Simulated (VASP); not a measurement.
A run of VASP 6.6.1 is set up as follows.

File INCAR:

```
ALGO     = Normal         # electronic algorithm
EDIFF    = 1E-6           # SCF threshold, eV
ENCUT    = 600            # plane-wave cutoff, eV
GGA      = PE             # functional
GGA_COMPAT= False        
ISIF     = 2              # what is computed and relaxed
ISMEAR   = 1              # smearing method
ISYM     = 0            
IVDW     = 12             # dispersion correction
LASPH    = True           # aspherical terms in the spheres
LCHARG   = True           # write CHGCAR
LELF     = True           # ELF
LREAL    = False          # projectors in reciprocal space
LVHAR    = True         
LWAVE    = False          # write WAVECAR
NBANDS   = 19             # bands
NELM     = 120            # most SCF steps
PREC     = Accurate       # precision mode
SIGMA    = 0.2605         # smearing width, eV
```

Contents of KPOINTS:

```
k-points
0
Gamma
  6 6 6
```

The input POSCAR:

```
Hf2C
1.0
    0.0000000000      2.7303190000      2.7303190000
    2.7303190000      0.0000000000      2.7303190000
    2.7303190000      2.7303190000      0.0000000000
Hf C
2 1
Direct
    0.2500000000      0.2500000000      0.2500000000
    0.7500000000      0.7500000000      0.7500000000
    0.0000000000      0.0000000000      0.0000000000
```

Potentials or basis: VASP PAW PBE potentials, release 64 (Hf_pv, C).

Launch:

```console
$ cat potpaw_PBE.64/Hf_pv/POTCAR potpaw_PBE.64/C/POTCAR > POTCAR
$ mpirun -np 1 vasp_std > vasp.out
```

Question: Estimate the pressure.

Answer: 21.9 GPa.

Question: Estimate the band gap on the k mesh.

Answer: Zero (bands 12 and 13 overlap by 1.58 eV).

Caveat: the cell stands under pressure; spin-orbit coupling is left out, which moves the levels of the heavy elements.

Timing: the PBE+D3(BJ) single point behind this (3 atoms in its input) took 1.8 min of wall time on one MPI rank of Intel Xeon (Emerald Rapids). The host was shared with other jobs.
